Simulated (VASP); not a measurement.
KNbO2, 4 atoms in the cell. Symmetry: P3m1, No. 156, trigonal system. Conventional cell: a = 3.515 Å, b = 3.515 Å, c = 6.918 Å, α = 90.00°, β = 90.00°, γ = 120.00°. Within 2.7 Å of K (site symmetry 3m) lie 6 O at 2.07 to 2.62 Å and 1 Nb at 2.63 Å. Within 3.6 Å of Nb (site symmetry 3m) lie 1 K at 2.63 Å and 6 O at 3.01 to 3.33 Å and 6 Nb at 3.52 Å. O (site symmetry 3m) has 3 K at 2.07 Å within 2.7 Å. O (site symmetry 3m) has 3 K at 2.62 Å and 9 O at 2.89 to 3.52 Å and 3 Nb at 3.33 Å within 3.6 Å. The cell was built from a structure type or drawn by symmetry, and may not be a known phase.

```yaml
Program: VASP 6.6.1
Task: single point
Functional: PBE
Potentials_or_basis: VASP PAW PBE potentials, release 64 (K_sv, Nb_sv, O)
Cutoff: 520 eV
k_mesh: 6 × 6 × 4
Occupations: gaussian, width 0.1 eV
Spin: no spin polarisation
Dipole_correction: no
Further_INCAR_settings: ALGO = Normal; EDIFF = 1e-06; NBANDS = 25
```

Potentials or basis: VASP PAW PBE potentials, release 64 (K_sv, Nb_sv, O).

Command:

```sh
$ cat potpaw_PBE.64/K_sv/POTCAR potpaw_PBE.64/Nb_sv/POTCAR potpaw_PBE.64/O/POTCAR > POTCAR
$ mpirun -np 1 vasp_std > vasp.out
```

Hardware: 1 thread of AMD EPYC 7R13, on a shared host.

**Question.** Estimate the wall time of this run.

**Answer.** Run time: 3.2 min on 1 thread of AMD EPYC 7R13, with other jobs on the host, peak memory 0.19 GiB. Counts: scf iterations 28, k points 24.
